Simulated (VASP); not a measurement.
# AlN (I-4m2) in VASP: notebook

AlN is run at these levels: LDA; tasks: single point, relaxation of the atoms.

Everything below comes from runs of VASP 6.6.1. Logs are shortened: lines on timing, memory, paths and dates and some standing lists are left out, and cuts for length are marked.

## 1. The cell of the first run

The structure is tetragonal, space group I-4m2 (No. 119). Conventional cell: a = 3.054 Å, b = 3.054 Å, c = 4.407 Å, α = 90.00°, β = 90.00°, γ = 90.00°. Within 2.5 Å of Al (site symmetry -4m2) lie 4 N at 1.88 Å. N (site symmetry -4m2) has 4 Al at 1.88 Å within 2.5 Å.

## 2. Single point, LDA (strained cell)

INCAR

```
SYSTEM = AlN
PREC = Accurate
ENCUT = 600
EDIFF = 1E-6
ISMEAR = 0
SIGMA = 0.02
LREAL = .FALSE.
LASPH = .TRUE.
NELM = 120
ALGO = Normal
ISIF = 2
LWAVE = .FALSE.
LCHARG = .FALSE.
GGA = CA
NBANDS = 11
GGA_COMPAT = .FALSE.
```

KPOINTS

```
Automatic mesh
0
G
  8 8 8
  0 0 0
```

POSCAR

```
AlN
1.0
    0.0000000000      2.1598076614      2.2036075173
    2.1598076614      0.0000000000      2.2036075173
    2.1598076614      2.1598076614      0.0000000000
Al N
1 1
Direct
    0.0000000000      0.0000000000      0.0000000000
    0.2500000000      0.2500000000      0.2500000000
```

Potentials or basis: VASP PAW LDA potentials, release 64 (Al, N).

Started as:

```bash
> cat potpaw_LDA.64/Al/POTCAR potpaw_LDA.64/N/POTCAR > POTCAR
> mpirun -np 1 vasp_std > vasp.out
```

OUTCAR:

```text
SYSTEM = AlN
   PREC = Accurate
   ENCUT = 600
   EDIFF = 1E-6
   ISMEAR = 0
   LREAL = .FALSE.
   LASPH = .TRUE.
   NELM = 120
   ISIF = 2
   GGA = CA

 ion  position               nearest neighbor table
   1  0.000  0.000  0.000-   2 1.88   2 1.88   2 1.88   2 1.88
   2  0.250  0.250  0.250-   1 1.88   1 1.88   1 1.88   1 1.88

  LATTYP: Found a body centered tetragonal cell.
 ALAT       =     3.0544292869
 C/A-ratio  =     1.4428931302

  Lattice vectors:

 A1 = (  -2.1598076614,   0.0000000000,   2.2036075173)
 A2 = (   2.1598076614,   0.0000000000,   2.2036075173)
 A3 = (   0.0000000000,   2.1598076614,  -2.2036075173)

Analysis of symmetry for initial positions (statically):
=====================================================================
 Subroutine PRICEL returns:
 Original cell was already a primitive cell.

 Routine SETGRP: Setting up the symmetry group for a
 body centered tetragonal supercell.

 Subroutine GETGRP returns: Found  8 space group operations
 (whereof  8 operations were pure point group operations)
 out of a pool of 16 trial point group operations.

The static configuration has the point symmetry D_2d.

Analysis of symmetry for dynamics (positions and initial velocities):
=====================================================================
 Subroutine PRICEL returns:
 Original cell was already a primitive cell.

 Routine SETGRP: Setting up the symmetry group for a
 body centered tetragonal supercell.

 Subroutine GETGRP returns: Found  8 space group operations
 (whereof  8 operations were pure point group operations)
 out of a pool of 16 trial point group operations.

The dynamic configuration has the point symmetry D_2d.

 Subroutine INISYM returns: Found  8 space group operations
 (whereof  8 operations are pure point group operations),
 and found     1 'primitive' translations

----------------------------------------------------------------------------------------

                                     Primitive cell

  volume of cell :      20.5586

  direct lattice vectors                    reciprocal lattice vectors
     0.000000000  2.159807661  2.203607517    -0.231502096  0.231502096  0.226900660
     2.159807661  0.000000000  2.203607517     0.231502096 -0.231502096  0.226900660
     2.159807661  2.159807661  0.000000000     0.231502096  0.231502096 -0.226900660

  length of vectors
     3.085555902  3.085555902  3.054429287     0.398334470  0.398334470  0.398334470

  position of ions in fractional coordinates (direct lattice)
     0.000000000  0.000000000  0.000000000
     0.250000000  0.250000000  0.250000000

  ion indices of the primitive-cell ions
   primitive index   ion index
                 1           1
                 2           2

----------------------------------------------------------------------------------------

 KPOINTS: Automatic mesh

Automatic generation of k-mesh.
 Grid dimensions read from file:
 generate k-points for:    8    8    8

 Generating k-lattice:

  Cartesian coordinates                     Fractional coordinates (reciprocal lattice)
    -0.028937762  0.028937762  0.028362582     0.125000000 -0.000000000  0.000000000
     0.028937762 -0.028937762  0.028362582    -0.000000000  0.125000000  0.000000000
     0.028937762  0.028937762 -0.028362582     0.000000000  0.000000000  0.125000000

  Length of vectors
     0.049791809  0.049791809  0.049791809

  Shift w.r.t. Gamma in fractional coordinates (k-lattice)
     0.000000000  0.000000000  0.000000000

 Subroutine IBZKPT returns following result:
 ===========================================

 Found     59 irreducible k-points:

 Following reciprocal coordinates:
            Coordinates               Weight
  0.000000  0.000000  0.000000      1.000000
  0.125000  0.000000  0.000000      8.000000
  0.250000  0.000000  0.000000      8.000000
  0.375000  0.000000  0.000000      8.000000
  0.500000  0.000000  0.000000      4.000000
  0.125000  0.125000  0.000000      2.000000
[... 16 lines left out ...]
  0.250000  0.000000  0.125000     16.000000
  0.375000  0.000000  0.125000     16.000000
 [... further k-points ...]
   k-points           NKPTS =     59   k-points in BZ     NKDIM =     59   number of bands    NBANDS=     11
   number of dos      NEDOS =    301   number of ions     NIONS =      2
   total plane-waves  NPLWV =  18816
   dimension x,y,z NGX =    28 NGY =   28 NGZ =   24
   dimension x,y,z NGXF=    56 NGYF=   56 NGZF=   48
   ions per type =               1   1
   NGX,Y,Z   is equivalent  to a cutoff of  15.09, 15.09, 13.06 a.u.
   NGXF,Y,Z  is equivalent  to a cutoff of  30.17, 30.17, 26.13 a.u.
 SYSTEM =  AlN
   PREC   = accura    normal or accurate (medium, high low for compatibility)
   ISTART =      0    job   : 0-new  1-cont  2-samecut
   ICHARG =      2    charge: 1-file 2-atom 10-const
   ISPIN  =      1    spin polarized calculation?
   LNONCOLLINEAR =      F non collinear calculations
   LSORBIT =      F    spin-orbit coupling
   LASPH  =      T    aspherical Exc in radial PAW
   ENCUT  =  600.0 eV  44.10 Ry    6.64 a.u.   6.16  6.16  6.10*2*pi/ulx,y,z
   NELM   =    120;   NELMIN=  2; NELMDL= -5     # of ELM steps
   EDIFF  = 0.1E-05   stopping-criterion for ELM
   LREAL  =      F    real-space projection
   EDIFFG = 0.1E-04   stopping-criterion for IOM
   NSW    =      0    number of steps for IOM
   IBRION =     -1    ionic relax: 0-MD 1-quasi-New 2-CG
   NFREE  =      0    steps in history (QN), initial steepest desc. (CG)
   ISIF   =      2    stress and relaxation
   ISYM   =      2    0-nonsym 1-usesym 2-fastsym
   POTIM  = 0.5000    time-step for ionic-motion
   TEBEG  =    0.0;   TEEND  =   0.0 temperature during run
   PSTRESS=    0.0 pullay stress
   NELECT =       8.0000    total number of electrons
   NUPDOWN=      -1.0000    fix difference up-down
   EMIN   =  10.00;   EMAX   =-10.00  energy-range for DOS
   EFERMI =   0.00;   METHOD = LEGACY
   ISMEAR =     0;   SIGMA  =   0.02  broadening in eV -4-tet -1-fermi 0-gaus
   EFERMI_NEDOS =   21; number of points for ismear=-14 and -15
   IALGO  =     38    algorithm
   IMIX   =      4    mixing-type and parameters
     AMIX     =   0.40;   BMIX     =  1.00
     AMIX_MAG =   1.60;   BMIX_MAG =  1.00
  volume/ion in A,a.u.               =      10.28        69.37
  Fermi-wavevector in a.u.,A,eV,Ry     =   1.195198  2.258598 19.435914  1.428499
  Thomas-Fermi vector in A             =   2.331170
   LORBIT       =      0    0 simple, 1 ext, 2 COOP (PROOUT), +10 PAW based schemes
   GGA     = CA    functional components
   LHFCALC =     F    Hartree Fock is set to
   AEXX    =    0.0000 exact exchange contribution
   IVDW    =     0    specifies the selected vdW correction
   LEPSILON=     F    determine dielectric tensor
   LRPA    =     F    only Hartree local field effects (RPA)
 non-spin polarized calculation
 Gauss-broadening in eV      SIGMA  =   0.02
  energy-cutoff  :      600.00
  volume of cell :       20.56
 maximum number of plane-waves:       700
 NGX is ok and might be reduce to    28

 number of electron       8.0000000 magnetization

 Free energy of the ion-electron system (eV)
  ---------------------------------------------------
  ext. energy  EPLUGINS =         0.00000000
  ---------------------------------------------------
  free energy    TOTEN  =       -16.37365620 eV

  energy without entropy =      -16.37365620  energy(sigma->0) =      -16.37365620

 E-fermi :   5.9964     XC(G=0): -11.3247

 val. band max:        5.8660048190   @ k =   0.0000   0.0000   0.0000
 cond. band min:       9.0346579867   @ k =   0.5000   0.0000   0.5000
 fundamental gap:      3.1686531677
 Fermi energy:         5.9963993297

 k-point     1 :       0.0000    0.0000    0.0000
  band No.  band energies     occupation
      1      -9.0659      2.00000
      2       5.7782      2.00000
      3       5.8660      2.00000
      4       5.8660      2.00000
      5      10.1882      0.00000
      6      18.2950      0.00000
      7      18.2950      0.00000
      8      18.3152      0.00000
      9      23.1116      0.00000
     10      23.7935      0.00000
     11      24.3860      0.00000

 k-point     2 :       0.1250    0.0000    0.0000
  band No.  band energies     occupation
      1      -8.8301      2.00000
      2       4.6603      2.00000
      3       5.7187      2.00000
      4       5.7953      2.00000
      5      11.1019      0.00000
      6      17.7245      0.00000
      7      18.4557      0.00000
      8      18.4994      0.00000
      9      21.6713      0.00000
     10      22.1400      0.00000
     11      23.8588      0.00000

 k-point     3 :       0.2500    0.0000    0.0000
  band No.  band energies     occupation
      1      -8.1795      2.00000
      2       2.5525      2.00000
      3       5.5168      2.00000
      4       5.6363      2.00000
      5      12.3734      0.00000
      6      16.7202      0.00000
      7      17.9443      0.00000
      8      18.2177      0.00000
      9      21.9818      0.00000
     10      22.0707      0.00000
     11      23.0698      0.00000

 k-point     4 :       0.3750    0.0000    0.0000
  band No.  band energies     occupation
      1      -7.3461      2.00000
      2       0.6796      2.00000
      3       5.3336      2.00000
      4       5.4919      2.00000
      5      13.0385      0.00000
      6      15.9712      0.00000
      7      17.0729      0.00000
      8      17.4073      0.00000
      9      23.2720      0.00000
     10      24.0068      0.00000
     11      24.1692      0.00000

 k-point     5 :       0.5000    0.0000    0.0000
  band No.  band energies     occupation
      1      -6.9043      2.00000
      2      -0.1301      2.00000
      3       5.2622      2.00000
      4       5.4358      2.00000
      5      13.2072      0.00000
      6      15.6926      0.00000
      7      16.7214      0.00000
      8      17.0691      0.00000
      9      23.7333      0.00000
     10      25.7536      0.00000
     11      25.9130      0.00000
[... 211 lines left out ...]
 k-point    21 :       0.5000    0.5000    0.0000
  band No.  band energies     occupation
      1      -6.2929      2.00000
      2       0.7100      2.00000
      3       4.1414      2.00000
      4       4.1414      2.00000
      5       9.1333      0.00000
      6      14.5316      0.00000
      7      19.5277      0.00000
      8      21.5963      0.00000
      9      21.5963      0.00000
     10      29.5741      0.00000
     11      29.7847      0.00000

 k-point    22 :       0.1250    0.0000    0.1250
  band No.  band energies     occupation
      1      -8.7478      2.00000
      2       4.7383      2.00000
      3       5.4614      2.00000
      4       5.5308      2.00000
      5      11.3624      0.00000
      6      17.3804      0.00000
      7      18.6104      0.00000
      8      18.8334      0.00000
      9      19.7854      0.00000
     10      23.7322      0.00000
     11      25.4549      0.00000

 k-point    23 :       0.2500    0.0000    0.1250
  band No.  band energies     occupation
      1      -8.2318      2.00000
      2       3.1714      2.00000
      3       5.1981      2.00000
      4       5.3432      2.00000
      5      12.2928      0.00000
      6      16.6928      0.00000
      7      17.6015      0.00000
      8      18.8015      0.00000
      9      20.0147      0.00000
     10      23.7151      0.00000
     11      25.1706      0.00000

 k-point    24 :       0.3750    0.0000    0.1250
  band No.  band energies     occupation
      1      -7.4446      2.00000
      2       1.3461      2.00000
      3       4.9833      2.00000
      4       5.0876      2.00000
      5      12.9477      0.00000
      6      15.6201      0.00000
      7      17.3976      0.00000
      8      18.1404      0.00000
      9      21.4288      0.00000
     10      24.9081      0.00000
     11      25.2978      0.00000

 [... further k-points ...]

------------------------ aborting loop because EDIFF is reached ----------------------------------------

  FORCE on cell =-STRESS in cart. coord.  units (eV):
  Direction    XX          YY          ZZ          XY          YZ          ZX
  --------------------------------------------------------------------------------------
  -------------------------------------------------------------------------------------
  Total        0.0691925      0.0691925     -0.2994116      0.0000000      0.0000000      0.0000000
  in kB        5.3923142      5.3923142    -23.3337674      0.0000000      0.0000000      0.0000000
  external PRESSURE =      -4.1830463 kB  Pullay stress =       0.0000000 kB

 VOLUME and BASIS-vectors are now :
 -----------------------------------------------------------------------------
  energy-cutoff  :      600.00
  volume of cell :       20.56
      direct lattice vectors                 reciprocal lattice vectors
     0.000000000  2.159807661  2.203607517    -0.231502096  0.231502096  0.226900660
     2.159807661  0.000000000  2.203607517     0.231502096 -0.231502096  0.226900660
     2.159807661  2.159807661  0.000000000     0.231502096  0.231502096 -0.226900660

 POSITION                                       TOTAL-FORCE (eV/Angst)
 -----------------------------------------------------------------------------------
      0.00000      0.00000      0.00000         0.000000     -0.000000     -0.000000
      1.07990      1.07990      1.10180        -0.000000      0.000000      0.000000
 -----------------------------------------------------------------------------------
    total drift:                               -0.000000     -0.000000      0.000007

  FREE ENERGIE OF THE ION-ELECTRON SYSTEM (eV)
  ---------------------------------------------------
  free  energy   TOTEN  =       -16.3736561986 eV

  energy  without entropy=      -16.3736561986  energy(sigma->0) =      -16.37365620
```

Run time: 13 s. Hardware: 1 thread of Intel Xeon 8481C, shared host; peak memory 0.14 GiB.

What came out:

| Property | Result |
| --- | --- |
| Free energy | -16.3737 eV |
| Pressure | -0.4 GPa |
| Band gap on the k mesh | 3.17 eV (least direct gap 4.32 eV) |

Caveat: the cell differs from its parent crystal (strained cell).

(Continued in part 2 of 2.)
